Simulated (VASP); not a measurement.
The system is BaTe.

```
CELL_PARAMETERS angstrom
4.24482 0.00000 0.00000
0.00000 4.24482 0.00000
0.00000 0.00000 4.24482
ATOMIC_POSITIONS crystal
Ba 0.00000 0.00000 0.00000
Te 0.50000 0.50000 0.50000
```

Base run:

```yaml
Program: VASP 6.6.1
Functional: r2SCAN
Potentials_or_basis: VASP PAW PBE potentials, release 64 (Ba_sv, Te)
Cutoff: 520 eV
k_mesh: 4 × 4 × 4
Occupations: gaussian, width 0.01 eV
Spin: no spin polarisation
```

Its results: band gap on the k mesh 1.09 eV (least direct gap 1.37 eV); pressure 0.6 GPa.

Question: The run is repeated on the same cell with these changes: functional from r2SCAN to PBE. What comes out?

Answer: Band gap on the k mesh 0.74 eV (least direct gap 0.95 eV); pressure 0.6 GPa.

Caveats: the structure was generated, so it needn't be the stable form of BaTe; spin-orbit coupling is left out, which moves the levels of the heavy elements; the PAW data sets were made with another functional, which shifts forces and pressure a little (at least some runs); semilocal functionals underestimate gaps, and a narrow one can read as zero (at least some runs).

A k mesh can miss the band edges.

Wall-clock times with 2 atoms in the input: PBE single point, 11 s; r2SCAN single point, 40 s. They ran on one MPI rank of Intel Xeon Platinum 8259CL (Skylake/Cascade Lake). Launch command: `mpirun -np 1 vasp_std > vasp.out`. Each time covers all that its run computed. The hosts were shared, so the times are rough.
